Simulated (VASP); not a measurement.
# I (I4/mmm) in VASP: notebook, part 2 of 2

VASP 6.6.1. The steps go on from the part before.

### 3 Electric field gradients, r2SCAN

Input file POSCAR:

```
I
1.0
   -1.6174560000      1.6174560000      4.2648080000
    1.6174560000     -1.6174560000      4.2648080000
    1.6174560000      1.6174560000     -4.2648080000
I
1
Direct
    0.0000000000      0.0000000000      0.0000000000
```

Input file INCAR.step1:

```
SYSTEM = I
  PREC = Accurate
  ENCUT = 520
  ISMEAR = -5
  SIGMA = 0.1
  LREAL = .FALSE.
  LASPH = .TRUE.
  NELM = 60
  NBANDS = 10
  GGA = PE
  ALGO = Normal
  EDIFF = 1E-4
  LWAVE = .TRUE.
  LCHARG = .FALSE.
```

Input file INCAR.step2:

```
SYSTEM = I
  PREC = Accurate
  ENCUT = 520
  EDIFF = 1E-8
  ISMEAR = -5
  SIGMA = 0.1
  LREAL = .FALSE.
  LASPH = .TRUE.
  NELM = 60
  ALGO = Normal
  ISIF = 2
  LWAVE = .FALSE.
  LCHARG = .FALSE.
  METAGGA = R2SCAN
  LMIXTAU = .TRUE.
  LEFG = .TRUE.
  NBANDS = 10
  ISTART = 1
```

Input file KPOINTS:

```
Automatic mesh
0
G
  18 18 18
  0 0 0
```

Potentials or basis: VASP PAW PBE potentials, release 64 (I).

Started as:

```
$ cat potpaw_PBE.64/I/POTCAR > POTCAR
$ cp INCAR.step1 INCAR
$ mpirun -np 1 vasp_std > vasp.out
$ cp INCAR.step2 INCAR
$ mpirun -np 1 vasp_std > vasp.out
```

OUTCAR:

```text
SYSTEM = I
   PREC = Accurate
   ENCUT = 520
   EDIFF = 1E-8
   ISMEAR = -5
   LREAL = .FALSE.
   LASPH = .TRUE.
   NELM = 60
   ISIF = 2
   METAGGA = R2SCAN
   ISTART = 1

 ion  position               nearest neighbor table
   1  0.000  0.000  0.000-

  LATTYP: Found a body centered tetragonal cell.
 ALAT       =     3.2349120000
 C/A-ratio  =     2.6367381864

  Lattice vectors:

 A1 = (  -1.6174560000,   1.6174560000,   4.2648080000)
 A2 = (   1.6174560000,  -1.6174560000,   4.2648080000)
 A3 = (   1.6174560000,   1.6174560000,  -4.2648080000)

Analysis of symmetry for initial positions (statically):
=====================================================================
 Subroutine PRICEL returns:
 Original cell was already a primitive cell.

 Routine SETGRP: Setting up the symmetry group for a
 body centered tetragonal supercell.

 Subroutine GETGRP returns: Found 16 space group operations
 (whereof 16 operations were pure point group operations)
 out of a pool of 16 trial point group operations.

The static configuration has the point symmetry D_4h.

Analysis of symmetry for dynamics (positions and initial velocities):
=====================================================================
 Subroutine PRICEL returns:
 Original cell was already a primitive cell.

 Routine SETGRP: Setting up the symmetry group for a
 body centered tetragonal supercell.

 Subroutine GETGRP returns: Found 16 space group operations
 (whereof 16 operations were pure point group operations)
 out of a pool of 16 trial point group operations.
[... 161 lines left out ...]
      4       3.3191      0.00000
      5       7.0337      0.00000
      6      10.2005      0.00000
      7      11.1276      0.00000
      8      15.5803      0.00000
      9      15.5803      0.00000
     10      15.6650      0.00000
[... 287 lines left out ...]
 k-point    24 :      -0.2222    0.0556    0.0000
  band No.  band energies     occupation
      1     -11.3224      2.00000
      2       0.1464      2.00000
      3       0.3257      2.00000
      4       3.3753      0.00000
      5       8.0033      0.00000
      6      10.9670      0.00000
      7      11.5194      0.00000
      8      14.9323      0.00000
      9      15.1563      0.00000
     10      16.7450      0.00000

 [... further k-points ...]

------------------------ aborting loop because EDIFF is reached ----------------------------------------

  FORCE on cell =-STRESS in cart. coord.  units (eV):
  Direction    XX          YY          ZZ          XY          YZ          ZX
  --------------------------------------------------------------------------------------
  -------------------------------------------------------------------------------------
  Total       -0.0907318     -0.0907318     -0.1584399      0.0000000      0.0000000      0.0000000
  in kB       -3.2572094     -3.2572094     -5.6878826      0.0000000      0.0000000      0.0000000
  external PRESSURE =      -4.0674338 kB  Pullay stress =       0.0000000 kB

 VOLUME and BASIS-vectors are now :
 -----------------------------------------------------------------------------
  energy-cutoff  :      520.00
  volume of cell :       44.63
      direct lattice vectors                 reciprocal lattice vectors
    -1.617456000  1.617456000  4.264808000     0.000000000  0.309127420  0.117238572
     1.617456000 -1.617456000  4.264808000     0.309127420  0.000000000  0.117238572
     1.617456000  1.617456000 -4.264808000     0.309127420  0.309127420  0.000000000

 POSITION                                       TOTAL-FORCE (eV/Angst)
 -----------------------------------------------------------------------------------
      0.00000      0.00000      0.00000        -0.000000      0.000000     -0.000000
 -----------------------------------------------------------------------------------
    total drift:                                0.000000      0.000000     -0.000000

  FREE ENERGIE OF THE ION-ELECTRON SYSTEM (eV)
  ---------------------------------------------------
  free  energy   TOTEN  =       -24.4073222043 eV

  energy  without entropy=      -24.4073222043  energy(sigma->0) =      -24.40732220

 Electric field gradients (V/A^2)
---------------------------------------------------------------------
 ion       V_xx      V_yy      V_zz      V_xy      V_xz      V_yz
---------------------------------------------------------------------
   1     392.080   392.080  -784.160    -0.000    -0.000    -0.000
---------------------------------------------------------------------

 Electric field gradients after diagonalization (V/A^2)
 (convention: |V_zz| > |V_xx| > |V_yy|)
----------------------------------------------------------------------
 ion       V_xx      V_yy      V_zz     asymmetry (V_yy - V_xx)/ V_zz
----------------------------------------------------------------------
   1     392.080   392.080  -784.160       0.000
----------------------------------------------------------------------

           NMR quadrupolar parameters

 Cq : quadrupolar parameter    Cq=e*Q*V_zz/h
 eta: asymmetry parameters     (V_yy - V_xx)/ V_zz
 Q  : nuclear electric quadrupole moment in mb (millibarn)
----------------------------------------------------------------------
 ion       Cq(MHz)       eta       Q (mb)
----------------------------------------------------------------------
   1      -1.896       0.000       1.000
----------------------------------------------------------------------
```

OSZICAR.step1:

```text
N       E                     dE             d eps       ncg     rms          rms(c)
DAV:   1     0.214293730914E+02    0.21429E+02   -0.23468E+03  9608   0.482E+02
DAV:   2    -0.417634349012E+00   -0.21847E+02   -0.21335E+02 12390   0.823E+01
DAV:   3    -0.143496289500E+01   -0.10173E+01   -0.10120E+01 11992   0.182E+01
DAV:   4    -0.144584204257E+01   -0.10879E-01   -0.10878E-01 12016   0.229E+00
DAV:   5    -0.144603063345E+01   -0.18859E-03   -0.18861E-03 12200   0.282E-01    0.483E+00
DAV:   6    -0.142511137721E+01    0.20919E-01   -0.17498E-02 10806   0.618E-01    0.299E+00
DAV:   7    -0.141691946390E+01    0.81919E-02   -0.36883E-02 10586   0.922E-01    0.125E-01
DAV:   8    -0.141687038360E+01    0.49080E-04   -0.16098E-03 10624   0.243E-01    0.261E-02
DAV:   9    -0.141687533886E+01   -0.49553E-05   -0.19691E-05  7214   0.350E-02
   1 F= -.14168753E+01 E0= -.14168753E+01  d E =0.000000E+00
```

Run time: 14 min. Hardware: 1 thread of AMD EPYC 9R45 (Zen 5), shared host; peak memory 0.34 GiB.

What came out:

* Free energy: -24.4073 eV
* Pressure: -0.4 GPa
* Band gap on the k mesh: zero (an odd number of electrons rules out a gap without spin polarisation)
* Largest electric field gradient by atom: I -784.2 V/Å²

Electric field gradients, principal values (V/Å²):
```
atom    least   middle  greatest (by size)
 1 I  392.080  392.080            -784.160
```

Caveat: without QUAD_EFG the Cq values of the log hold for a quadrupole moment of 1 mb, not for the nuclei; the PAW data sets were made with another functional, which shifts forces and pressure a little; spin-orbit coupling is left out, which moves the levels of the heavy elements; an odd number of electrons without spin polarisation forces a metal; a magnetic or distorted state may lie lower; tetrahedron occupations give inexact forces and stress in metals.

### 4 Electric field gradients, PBE, non-collinear spin, zero start, spin-orbit coupling

Input file INCAR:

```
PREC = Accurate
ENCUT = 400
EDIFF = 1E-8
ISMEAR = -1
SIGMA = 0.08
LREAL = False
LASPH = True
NELM = 200
ALGO = Normal
ISIF = 2
LWAVE = False
LCHARG = False
MAGMOM = 0 0 0
LORBIT = 11
LSORBIT = True
GGA_COMPAT = False
LORBMOM = True
GGA = PE
LEFG = True
NBANDS = 18
```

Input file KPOINTS:

```
Automatic mesh
0
Gamma
  18 18 18
```

POSCAR is that of step 3.

Potentials or basis: VASP PAW PBE potentials, release 64 (I).

Started as:

```
$ cat potpaw_PBE.64/I/POTCAR > POTCAR
$ mpirun -np 1 vasp_ncl > vasp.out
```

OUTCAR:

```text
PREC = Accurate
   ENCUT = 400
   EDIFF = 1E-8
   ISMEAR = -1
   LREAL = False
   LASPH = True
   NELM = 200
   ISIF = 2
   LORBIT = 11
   LSORBIT = True
   GGA = PE

 ion  position               nearest neighbor table
   1  0.000  0.000  0.000-

  LATTYP: Found a body centered tetragonal cell.
 ALAT       =     3.2349120000
 C/A-ratio  =     2.6367381864

  Lattice vectors:

 A1 = (  -1.6174560000,   1.6174560000,   4.2648080000)
 A2 = (   1.6174560000,  -1.6174560000,   4.2648080000)
 A3 = (   1.6174560000,   1.6174560000,  -4.2648080000)

Analysis of symmetry for initial positions (statically):
=====================================================================
 Subroutine PRICEL returns:
 Original cell was already a primitive cell.

 Routine SETGRP: Setting up the symmetry group for a
 body centered tetragonal supercell.

 Subroutine GETGRP returns: Found 16 space group operations
 (whereof 16 operations were pure point group operations)
 out of a pool of 16 trial point group operations.

The static configuration has the point symmetry D_4h.

Analysis of symmetry for dynamics (positions and initial velocities):
=====================================================================
 Subroutine PRICEL returns:
 Original cell was already a primitive cell.

 Routine SETGRP: Setting up the symmetry group for a
 body centered tetragonal supercell.

 Subroutine GETGRP returns: Found 16 space group operations
 (whereof 16 operations were pure point group operations)
 out of a pool of 16 trial point group operations.

The dynamic configuration has the point symmetry D_4h.

Analysis of structural, dynamic, and magnetic symmetry:
=====================================================================
 Subroutine PRICEL returns:
 Original cell was already a primitive cell.

 Routine SETGRP: Setting up the symmetry group for a
 body centered tetragonal supercell.

 Subroutine GETGRP returns: Found 16 space group operations
 (whereof 16 operations were pure point group operations)
 out of a pool of 16 trial point group operations.

The overall configuration has the point symmetry D_4h.

 Subroutine INISYM returns: Found 16 space group operations
 (whereof 16 operations are pure point group operations),
 and found     1 'primitive' translations

----------------------------------------------------------------------------------------

                                     Primitive cell

  volume of cell :      44.6297

  direct lattice vectors                    reciprocal lattice vectors
    -1.617456000  1.617456000  4.264808000     0.000000000  0.309127420  0.117238572
     1.617456000 -1.617456000  4.264808000     0.309127420  0.000000000  0.117238572
     1.617456000  1.617456000 -4.264808000     0.309127420  0.309127420  0.000000000

  length of vectors
     4.839515999  4.839515999  4.839515999     0.330612529  0.330612529  0.437172190

  position of ions in fractional coordinates (direct lattice)
     0.000000000  0.000000000  0.000000000

[... 637 lines left out ...]

 [... further k-points ...]

------------------------ aborting loop because EDIFF is reached ----------------------------------------

  FORCE on cell =-STRESS in cart. coord.  units (eV):
  Direction    XX          YY          ZZ          XY          YZ          ZX
  --------------------------------------------------------------------------------------
  -------------------------------------------------------------------------------------
  Total        0.1846879      0.1846879      0.0394087      0.0000000      0.0000000      0.0000000
  in kB        6.6301673      6.6301673      1.4147447      0.0000000      0.0000000      0.0000000
  external PRESSURE =       4.8916931 kB  Pullay stress =       0.0000000 kB

 VOLUME and BASIS-vectors are now :
 -----------------------------------------------------------------------------
  energy-cutoff  :      400.00
  volume of cell :       44.63
      direct lattice vectors                 reciprocal lattice vectors
    -1.617456000  1.617456000  4.264808000     0.000000000  0.309127420  0.117238572
     1.617456000 -1.617456000  4.264808000     0.309127420  0.000000000  0.117238572
     1.617456000  1.617456000 -4.264808000     0.309127420  0.309127420  0.000000000

 POSITION                                       TOTAL-FORCE (eV/Angst)
 -----------------------------------------------------------------------------------
      0.00000      0.00000      0.00000        -0.000000      0.000000      0.000000
 -----------------------------------------------------------------------------------
    total drift:                                0.000000      0.000000      0.000000

  FREE ENERGIE OF THE ION-ELECTRON SYSTEM (eV)
  ---------------------------------------------------
  free  energy   TOTEN  =        -1.5975274105 eV

  energy  without entropy=       -1.5856795446  energy(sigma->0) =       -1.59160348

 Electric field gradients (V/A^2)
---------------------------------------------------------------------
 ion       V_xx      V_yy      V_zz      V_xy      V_xz      V_yz
---------------------------------------------------------------------
   1     375.927   375.927  -751.854    -0.000    -0.000    -0.000
---------------------------------------------------------------------

 Electric field gradients after diagonalization (V/A^2)
 (convention: |V_zz| > |V_xx| > |V_yy|)
----------------------------------------------------------------------
 ion       V_xx      V_yy      V_zz     asymmetry (V_yy - V_xx)/ V_zz
----------------------------------------------------------------------
   1     375.927   375.927  -751.854       0.000
----------------------------------------------------------------------

           NMR quadrupolar parameters

 Cq : quadrupolar parameter    Cq=e*Q*V_zz/h
 eta: asymmetry parameters     (V_yy - V_xx)/ V_zz
 Q  : nuclear electric quadrupole moment in mb (millibarn)
----------------------------------------------------------------------
 ion       Cq(MHz)       eta       Q (mb)
----------------------------------------------------------------------
   1      -1.818       0.000       1.000
----------------------------------------------------------------------

 orbital moment (x)

 # of ion     p       d       tot
 ----------------------------------------
  1         0.000  -0.000   0.000
 ----------------------------------------
            0.000  -0.000   0.000

 orbital moment (y)

 # of ion     p       d       tot
 ----------------------------------------
  1         0.000   0.000   0.000
 ----------------------------------------
            0.000   0.000   0.000

 orbital moment (z)

 # of ion     p       d       tot
 ----------------------------------------
  1         0.000   0.000   0.000
 ----------------------------------------
            0.000   0.000   0.000

 Spin-Orbit-Coupling matrix elements

 Ion:    1  E_soc:     -0.3496228
 l=   1
     0.0000000    -0.0535606    -0.0674309
    -0.0535606     0.0000000    -0.0535606
    -0.0674309    -0.0535606     0.0000000
 l=   2
     0.0000000     0.0000070     0.0000000     0.0000070    -0.0001005
     0.0000070     0.0000000    -0.0000416    -0.0000028    -0.0000434
     0.0000000    -0.0000416     0.0000000    -0.0000416     0.0000000
     0.0000070    -0.0000028    -0.0000416     0.0000000    -0.0000434
    -0.0001005    -0.0000434     0.0000000    -0.0000434     0.0000000
 l=   3
     0.0000000     0.0000000     0.0000000     0.0000000     0.0000000     0.0000000     0.0000000
     0.0000000     0.0000000     0.0000000     0.0000000     0.0000000     0.0000000     0.0000000
     0.0000000     0.0000000     0.0000000     0.0000000     0.0000000     0.0000000     0.0000000
     0.0000000     0.0000000     0.0000000     0.0000000     0.0000000     0.0000000     0.0000000
     0.0000000     0.0000000     0.0000000     0.0000000     0.0000000     0.0000000     0.0000000
     0.0000000     0.0000000     0.0000000     0.0000000     0.0000000     0.0000000     0.0000000
     0.0000000     0.0000000     0.0000000     0.0000000     0.0000000     0.0000000     0.0000000

 total charge

# of ion       s       p       d       tot
------------------------------------------
    1        1.549   2.609   0.026   4.184

 magnetization (x)

# of ion       s       p       d       tot
------------------------------------------
    1        0.000   0.000   0.000   0.000

 magnetization (y)

# of ion       s       p       d       tot
------------------------------------------
    1       -0.000   0.000  -0.000  -0.000

 magnetization (z)

# of ion       s       p       d       tot
------------------------------------------
    1        0.000   0.000   0.000   0.000
```

stdout:

```text
POSCAR found type information on POSCAR I
 POSCAR found :  1 types and       1 ions
 scaLAPACK will be used
 LDA part: xc-table for (Slater+PW92), standard interpolation
 POSCAR, INCAR and KPOINTS ok, starting setup
 FFT: planning ... GRIDC
 FFT: planning ... GRID_SOFT
 FFT: planning ... GRID
 WAVECAR not read
 entering main loop
ion   1
```

It took 20 min on 1 thread of Oxide Virtual Turin-like, shared host; peak memory 0.52 GiB.

Results:

* Free energy: -1.5975 eV
* Pressure: 0.5 GPa
* Net moment: 0.00 μB per cell
* Largest electric field gradient by atom: I -751.9 V/Å²
* Valence electrons inside the program's atomic spheres: I 4.18

Moments on the atoms (μB; x, y, z):
```
I   0.00 0.00 0.00
```

Electric field gradients, principal values (V/Å²):
```
atom    least   middle  greatest (by size)
 1 I  375.927  375.927            -751.854
```

Caveat: without QUAD_EFG the Cq values of the log hold for a quadrupole moment of 1 mb, not for the nuclei.

### 5 The runs side by side

```csv
level,spin,cutoff (eV),smearing,gap on the mesh (eV),pressure (GPa)
r2SCAN,off,520,fermi-dirac 0.08 eV,none,-0.3
r2SCAN,off,520,tetrahedron,none,-0.4
PBE,"non-collinear, zero start, SOC",400,fermi-dirac 0.08 eV,-,0.5
```

Alike in all rows: task electric field gradients; potentials or basis VASP PAW PBE potentials, release 64 (I); cell as given; k mesh 18 × 18 × 18.

The pressure there spans -0.4 GPa (r2SCAN) to 0.5 GPa (PBE); a positive pressure means that this level wants a larger cell, a negative one a smaller.

Caveats: the PAW data sets were made with another functional, which shifts forces and pressure a little (at least some runs); spin-orbit coupling is left out, which moves the levels of the heavy elements (at least some runs); an odd number of electrons without spin polarisation forces a metal (at least some runs); a magnetic or distorted state may lie lower (at least some runs); tetrahedron occupations give inexact forces and stress in metals (at least some runs).

Absolute energies hang on the potentials; compare differences alone.
